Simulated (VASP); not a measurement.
## PtI: single point with PBE

Crystal: PtI.

```
CELL_PARAMETERS angstrom
3.90924 0.00000 0.00000
0.00000 3.90924 0.00000
0.00000 0.00000 3.90924
ATOMIC_POSITIONS crystal
Pt 0.00000 0.00000 0.00000
I 0.50000 0.50000 0.50000
```

```
Program                : VASP 6.6.1
Task                   : single point
Functional             : PBE
Potentials or basis    : VASP PAW PBE potentials, release 64 (Pt, I)
Cutoff                 : 500 eV
k mesh                 : 9 × 9 × 9
Occupations            : fermi-dirac, width 0.0342 eV
Spin                   : no spin polarisation
Dipole correction      : no
Further INCAR settings : ALGO = Normal; EDIFF = 1e-06; NBANDS = 16
```

```json
{"Pressure": "-10.7 GPa", "Band gap on the k mesh": "zero (an odd number of electrons rules out a gap without spin polarisation)"}
```

Levels at points of the mesh, in eV from the Fermi level:
```tsv
k point	band 5	band 6	band 7	band 8	band 9	band 10	band 11	band 12	band 13	band 14
(0.00, 0.00, 0.00)	-1.72	-1.72	-1.18	-1.05	-1.05	-1.05	6.69	6.69	10.11	10.11
```

It took 25 s on 1 thread of Intel Xeon 8481C, with other jobs on the host, peak memory 0.19 GiB.

Caveat: the cell stands under tension; spin-orbit coupling is left out, which moves the levels of the heavy elements; an odd number of electrons without spin polarisation forces a metal; a magnetic or distorted state may lie lower.
